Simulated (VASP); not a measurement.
Set up this calculation in VASP 6.6.1, as the native input.

| Quantity | Value |
| --- | --- |
| Task | single point |
| Functional | r2SCAN |
| Potentials or basis | VASP PAW PBE potentials, release 64 (Be, Te) |
| Cutoff | 520 eV |
| k mesh | 8 × 8 × 8 |
| Occupations | gaussian, width 0.01 eV |
| Spin | no spin polarisation |
| Dipole correction | no |
| Further INCAR settings | ALGO = Normal; EDIFF = 1e-06; NBANDS = 11 |

BeTe:

```xyz
2
Lattice="0.0000 2.6872 2.9308 2.6872 0.0000 2.9308 2.6872 2.6872 0.0000" Properties=species:S:1:pos:R:3 pbc="T T T"
Be    0.0000    0.0000    0.0000
Te    1.3436    1.3436    1.4654
```

This cell differs from its parent crystal: epitaxial xy strain -5.0%.

One way to write it, as run:

POSCAR

```
BeTe
1.0
    0.0000000000      2.6871924460      2.9308310144
    2.6871924460      0.0000000000      2.9308310144
    2.6871924460      2.6871924460      0.0000000000
Be Te
1 1
Direct
    0.0000000000      0.0000000000      0.0000000000
    0.2500000000      0.2500000000      0.2500000000
```

INCAR.step1

```
PREC     = Accurate       # precision mode
ENCUT    = 520            # plane-wave cutoff, eV
ISMEAR   = 0              # smearing method
SIGMA    = 0.01           # smearing width, eV
LREAL    = False          # projectors in reciprocal space
LASPH    = True           # aspherical terms in the spheres
NELM     = 80             # most SCF steps
NBANDS   = 11             # bands
GGA      = PE             # functional
ALGO     = Normal         # electronic algorithm
EDIFF    = 1E-4           # SCF threshold, eV
LWAVE    = True           # write WAVECAR
LCHARG   = False          # write CHGCAR
```

INCAR.step2

```
PREC     = Accurate       # precision mode
ENCUT    = 520            # plane-wave cutoff, eV
EDIFF    = 1E-6           # SCF threshold, eV
ISMEAR   = 0              # smearing method
SIGMA    = 0.01           # smearing width, eV
LREAL    = False          # projectors in reciprocal space
LASPH    = True           # aspherical terms in the spheres
NELM     = 80             # most SCF steps
ALGO     = Normal         # electronic algorithm
ISIF     = 2              # what is computed and relaxed
LWAVE    = False          # write WAVECAR
LCHARG   = False          # write CHGCAR
METAGGA  = R2SCAN         # meta-GGA
LMIXTAU  = True         
NBANDS   = 11             # bands
ISTART   = 1
```

KPOINTS

```
regular mesh
0
Gamma
  8 8 8
```

Potentials or basis: VASP PAW PBE potentials, release 64 (Be, Te).

Command:

```console
$ cat potpaw_PBE.64/Be/POTCAR potpaw_PBE.64/Te/POTCAR > POTCAR
$ cp INCAR.step1 INCAR
$ mpirun -np 1 vasp_std > vasp.out
$ cp INCAR.step2 INCAR
$ mpirun -np 1 vasp_std > vasp.out
```

Results of the run:

* Pressure: 4.8 GPa
* Band gap on the k mesh: 1.80 eV (least direct gap 3.75 eV)

Caveat: the cell differs from its parent crystal (epitaxial xy strain -5.0%); the stress differs along the axes, from 0 to 7 GPa; the PAW data sets were made with another functional, which shifts forces and pressure a little; spin-orbit coupling is left out, which moves the levels of the heavy elements.

It took 38 s on 1 thread of Intel(R) Xeon(R) 6975P-C (Granite Rapids), with other jobs on the host, peak memory 0.18 GiB.
